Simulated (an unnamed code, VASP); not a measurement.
# Mg3Si2N: VASP beside the unnamed code

```
CELL_PARAMETERS angstrom
2.80439 0.00000 0.00000
0.00000 2.80439 0.00000
0.00000 0.00000 11.14351
ATOMIC_POSITIONS crystal
Mg 0.00000 0.00000 0.00000
Mg 0.00000 0.00000 0.61064
Mg 0.00000 0.00000 0.38936
Si 0.50000 0.50000 0.81107
Si 0.50000 0.50000 0.18893
N 0.50000 0.50000 0.50000
```

Change from the starting cell: species swapped into the MgSc3Ru2 type (P4/mmm, No. 123).

Alike in both runs: functional PBE; k mesh 6 × 6 × 2; occupations gaussian, width 0.1 eV; collinear spin.

The unnamed code relaxed the structure, and its values are those at the end. VASP's run is a single point on that final structure, the one shown.

|  | VASP | unnamed code |
| --- | --- | --- |
| version | VASP 6.6.1 | unnamed code |
| potentials or method | VASP PAW PBE potentials, release 64 (Mg, Si, N) | scalar-relativistic, plane waves, PAW |
| plane-wave cutoff (eV) | 520 | 420 |
| valence electrons in the cell | 19 | 43 |

VASP gave:

| Quantity | Value |
| --- | --- |
| gap on the k mesh at the Fermi level (eV) | none |
| pressure (GPa) | -0.2 |
| rms of the force components (eV/Å) | 0.010 |
| net moment per atom (μB) | 0.00 |

Question: Estimate the unnamed code's values.

Answer: gap on the k mesh at the Fermi level (eV): none; pressure (GPa): 0.0; rms of the force components (eV/Å): 0.009; net moment per atom (μB): 0.00.

A gap of «none» marks a metal or a gap that the smearing closes. The functional is the same, so the differences come from potentials, cutoffs and numerics. VASP's potentials hold 19 valence electrons a cell and the unnamed code's 43, so a difference there can come from the potentials and not from the codes. The unnamed code's warnings: seeded moment not kept.

The k mesh is coarse, so the values compare programs but aren't converged.

Time and hardware:

|  | VASP | unnamed code |
| --- | --- | --- |
| wall time | not given | 177 s |
| run on | 1 core | 1 thread |
| processor | AMD EPYC 9R45 (Zen 5) | Intel Xeon at 2.5 GHz (Skylake/Cascade Lake) |
| launch command | `mpirun -np 1 vasp_std > vasp.out` | `dft run input.yaml --threads 1 --pin off --max-ram 2560MiB --backend cpu --events-out ev --progress --plain --runs-dir out` |

Each run was timed once on a host shared with other jobs, which can slow it. The unnamed code's time covers its whole relaxation, of 11 steps. The unnamed code was a development build. These times show the scale of the cost.
